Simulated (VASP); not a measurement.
Set up this calculation in VASP 6.6.1, as the native input.

```
Task                   : single point
Functional             : PBE
Potentials or basis    : VASP PAW PBE potentials, release 64 (Pd, Os)
Cutoff                 : 600 eV
k mesh                 : 12 × 12 × 8
Occupations            : gaussian, width 0.1 eV
Spin                   : collinear spin
Starting moments       : [0.17, 0.17, 0.22, 0.22, 1.73] μB
Dipole correction      : no
Further INCAR settings : ALGO = Normal; EDIFF = 1e-06; NBANDS = 36
```

The structure of OsPd4 lies in POSCAR:

```
OsPd4
1.0
    4.5369404203      0.0000000000      0.0000000000
   -2.2684702102      3.9291056595      0.0000000000
    0.0000000000      0.0000000000      5.2318632433
Pd Os
4 1
Direct
    0.3333333333      0.6666666667      0.0000000000
    0.6666666667      0.3333333333      0.0000000000
    0.3333333333      0.6666666667      0.5000000000
    0.6666666667      0.3333333333      0.5000000000
    0.0000000000      0.0000000000      0.5000000000
```

The cell was generated, and may not be a known phase.

These files were run (other wordings do the same):

INCAR

```
ALGO     = Normal         # electronic algorithm
EDIFF    = 1E-6           # SCF threshold, eV
ENCUT    = 600            # plane-wave cutoff, eV
GGA      = PE             # functional
GGA_COMPAT= False        
ISIF     = 2              # what is computed and relaxed
ISMEAR   = 0              # smearing method
ISPIN    = 2              # spin polarisation
KPAR     = 4            
LASPH    = True           # aspherical terms in the spheres
LCHARG   = False          # write CHGCAR
LMAXMIX  = 4              # l up to which the mixer works
LORBIT   = 11             # projections on sites
LREAL    = False          # projectors in reciprocal space
LWAVE    = False          # write WAVECAR
MAGMOM   = 0.17 0.17 0.22 0.22 1.73 # initial moments
NBANDS   = 36             # bands
NELM     = 200            # most SCF steps
PREC     = Accurate       # precision mode
SIGMA    = 0.1            # smearing width, eV
```

KPOINTS

```
k-points
0
Gamma
  12 12 8
```

Potentials or basis: VASP PAW PBE potentials, release 64 (Pd, Os).

The run is started by

```bash
$ cat potpaw_PBE.64/Pd/POTCAR potpaw_PBE.64/Os/POTCAR > POTCAR
$ mpirun -np 4 vasp_std > vasp.out
```

Results of the run:

| Item | Value |
| --- | --- |
| Pressure | -0.4 GPa |
| Net moment | 2.37 μB per cell |
| Site moments | Pd +0.10, +0.14 (each value once); Os +1.80 μB |
| Valence electrons inside the program's atomic spheres | Pd 9.26, 9.61 (each value once); Os 6.76 |

Run time: 6.5 min on 4 MPI ranks on AMD EPYC 7R43 64-Core Processor (Zen 3) (shared host), peak memory 0.63 GiB a rank.
